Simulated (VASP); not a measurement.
Here is a VASP 6.6.1 calculation.

The input INCAR:

```
ALGO = Normal
EDIFF = 1E-6
ENCUT = 500
GGA = PE
GGA_COMPAT = False
ISIF = 2
ISMEAR = 0
LASPH = True
LCHARG = False
LREAL = False
LWAVE = False
NBANDS = 14
NELM = 120
PREC = Accurate
SIGMA = 0.1
```

Contents of KPOINTS:

```
k-points
0
Gamma
  6 4 8
```

Contents of POSCAR:

```
B
1.0
    2.9538031915      0.0000000000      0.0000000000
    0.0000000000      3.9475315256      0.0000000000
    0.0000000000      0.0000000000      2.2108815774
B
4
Direct
    0.0592536145      0.2500000000      0.4998858248
    0.9407463855      0.7500000000      0.5001141752
    0.4407463855      0.7500000000     -0.0001141752
    0.5592536145      0.2500000000      1.0001141752
```

Potentials or basis: VASP PAW PBE potentials, release 64 (B).

Run with:

```console
$ cat potpaw_PBE.64/B/POTCAR > POTCAR
$ mpirun -np 1 vasp_std > vasp.out
```

(1) Predict the band gap on the k mesh.

(2) Estimate the pressure.

## Answers

(1) zero (bands 6 and 7 overlap by 7.14 eV).

(2) 0.0 GPa.

Caveat: the k points lie up to 0.40 Å⁻¹ apart, too coarse for converged energies and pressures of a metal.

Run time: the PBE single point behind this (4 atoms in its input) took 7.8 s on one MPI rank of Intel Xeon Platinum 8375C (Ice Lake). The host was shared with other jobs.
